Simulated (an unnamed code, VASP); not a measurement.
## AlO2: VASP beside the unnamed code

File INCAR:

```
  PREC = Accurate
  ENCUT = 520
  EDIFF = 1E-7
  ISMEAR = 0
  SIGMA = 0.1
  LREAL = F
  LASPH = T
  NELM = 150
  ALGO = Normal
  ISIF = 2
  LWAVE = F
  LCHARG = F
  ISPIN = 2
  MAGMOM = 0 1 1
  LORBIT = 11
  GGA = PE
  NBANDS = 18
```

KPOINTS

```
Automatic mesh
0
Gamma
  6 6 6
```

Contents of POSCAR:

```
AlO2
1.0
    0.0000000000      2.7461020100      2.7461020100
    2.7461020100      0.0000000000      2.7461020100
    2.7461020100      2.7461020100      0.0000000000
Al O
1 2
Direct
    0.5000000000      0.5000000000      0.5000000000
    0.0000000000      0.0000000000      0.0000000000
    0.2500000000      0.2500000000      0.2500000000
```

Input for the unnamed code:

```yaml
crystal:
  lattice:
    - [0.0, 2.74610201, 2.74610201]
    - [2.74610201, 0.0, 2.74610201]
    - [2.74610201, 2.74610201, 0.0]
  atoms:
    - { symbol: Al, position: [0.5, 0.5, 0.5] }
    - { symbol: O, position: [0.0, 0.0, 0.0], spin: 1.0 }
    - { symbol: O, position: [0.25, 0.25, 0.25], spin: 1.0 }
basis:
  ecutwfc: 420
kpoints:
  mp_grid: { grid: [6, 6, 6] }
hamiltonian:
  xc: pbe
scf:
  occupations: { method: gaussian, width: 0.1 }
  lower_state_search: "off"
output:
  forces: true
  stress: true
  eigenvalues: true
  populations: true
magnetization:
  spin_polarized: true
```

Alike in both runs: task single point; functional PBE; k mesh 6 × 6 × 6; occupations gaussian, width 0.1 eV; collinear spin.

```csv
,VASP,unnamed code
version,VASP 6.6.1,unnamed code
potentials or method,"VASP PAW PBE potentials, release 64 (Al, O)","scalar-relativistic, plane waves, PAW"
plane-wave cutoff (eV),520,420
valence electrons in the cell,15,15
```

|  | VASP | unnamed code | unnamed code less VASP |
| --- | --- | --- | --- |
| gap on the k mesh at the Fermi level (eV) | none | none | - |
| pressure (GPa) | -25.3 | -25.2 | +0.08 |
| net moment per atom (μB) | 0.36 | 0.36 | 0.000 |
| size of the moment on the site where the two differ most (μB) | 0.68 | 0.78 | +0.098 |

Site moments also hang on the region over which each program counts them. A gap of «none» marks a metal or a gap that the smearing closes.

How long it took:

- unnamed code: 2.3 s of wall time on 1 thread of an Intel Xeon Platinum 8375C (Ice Lake), started by `dft run input.yaml --threads 1 --pin off --max-ram 2560MiB --backend cpu --events-out ev --progress --plain --runs-dir out`.

Each run was timed once on a host shared with other jobs, which can slow it. A run may also have computed things that aren't shown. The unnamed code was a development build. These times show the scale of the cost.
